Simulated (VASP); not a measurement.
Runs of VASP 6.6.1 on Cr. It takes space group Im-3m (No. 229, cubic). Conventional cell: a = 2.969 Å, b = 2.969 Å, c = 2.969 Å, α = 90.00°, β = 90.00°, γ = 90.00°. Within 3.4 Å of Cr (site symmetry m-3m) lie 14 Cr at 2.57 to 2.97 Å. 

```csv
spin,fixed moment (μB),pressure (GPa),moment (μB)
"collinear, ferromagnetic start",1.2,-29.3,1.20
"collinear, antiferromagnetic start",0.0,(a),0.00
"collinear, ferromagnetic start",7.2,33.8,7.20
"collinear, ferromagnetic start",2.4,-22.1,2.40
```

Alike in all rows: task single point; level PBEsol; potentials or basis VASP PAW PBE potentials, release 64 (Cr_pv); cell as given; k mesh 9 × 9 × 9; cutoff (eV) 500; smearing gaussian 0.1 eV.

Q: Estimate the missing entries.

A: (a) -22.0.

Caveats: the PAW data sets were made with another functional, which shifts forces and pressure a little; the cell stands under tension (at least some runs); the total moment is fixed, so each spin has its own Fermi level and the state may be an excited one (at least some runs); the total moment is fixed, so each spin has its own Fermi level (at least some runs); the cell stands under pressure (at least some runs).

Timing: 4 timed runs behind this (PBEsol single point; inputs of 2 atoms) needed 24 to 55 s of wall time each, on one MPI rank of Intel Xeon 8481C. Launch command: `mpirun -np 1 vasp_std > vasp.out`. The hosts were shared, so the times are rough.
